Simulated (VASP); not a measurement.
Set up this calculation in VASP 6.6.1, as the native input.

```
Task                   : single point
Functional             : LDA
Potentials or basis    : VASP PAW LDA potentials, release 64 (Mn_pv, Pt)
Cutoff                 : 500 eV
k mesh                 : 10 × 10 × 10
Occupations            : gaussian, width 0.05 eV
Spin                   : collinear spin, ferromagnetic start
Starting moments       : [3.97, 0.0, 0.0, 0.0] μB
Dipole correction      : no
Further INCAR settings : ALGO = Normal; EDIFF = 1e-06; NBANDS = 34
```

The structure of MnPt3 lies in POSCAR:

```
MnPt3
1.0
    3.8928595185      0.0000000000      0.0000000000
    0.0000000000      3.8928595185      0.0000000000
    0.0000000000      0.0000000000      3.8928595185
Mn Pt
1 3
Direct
    0.0000000000      0.0000000000      0.0000000000
    0.0000000000      0.5000000000      0.5000000000
    0.5000000000      0.0000000000      0.5000000000
    0.5000000000      0.5000000000      0.0000000000
```

These files were run (other wordings do the same):

INCAR

```
PREC = Accurate
ENCUT = 500
EDIFF = 1E-6
ISMEAR = 0
SIGMA = 0.05
LREAL = False
LASPH = True
NELM = 200
ALGO = Normal
ISIF = 2
LWAVE = False
LCHARG = True
ISPIN = 2
MAGMOM = 3.97 0 0 0
LORBIT = 11
LMAXMIX = 4
GGA = CA
LELF = True
LVHAR = True
NBANDS = 34
GGA_COMPAT = False
```

KPOINTS

```
regular mesh
0
Gamma
  10 10 10
```

Potentials or basis: VASP PAW LDA potentials, release 64 (Mn_pv, Pt).

Run with:

```bash
$ cat potpaw_LDA.64/Mn_pv/POTCAR potpaw_LDA.64/Pt/POTCAR > POTCAR
$ mpirun -np 1 vasp_std > vasp.out
```

It gave:

* Pressure: -9.3 GPa
* Net moment: 4.14 μB per cell
* Site moments: Mn +3.59; Pt +0.13 μB
* Valence electrons inside the program's atomic spheres: Mn 11.53; Pt 9.36

Caveat: the cell stands under tension.

Run time: 4.7 min on 1 thread of Oxide Virtual Turin-like Processor, on a shared host, peak memory 0.22 GiB.
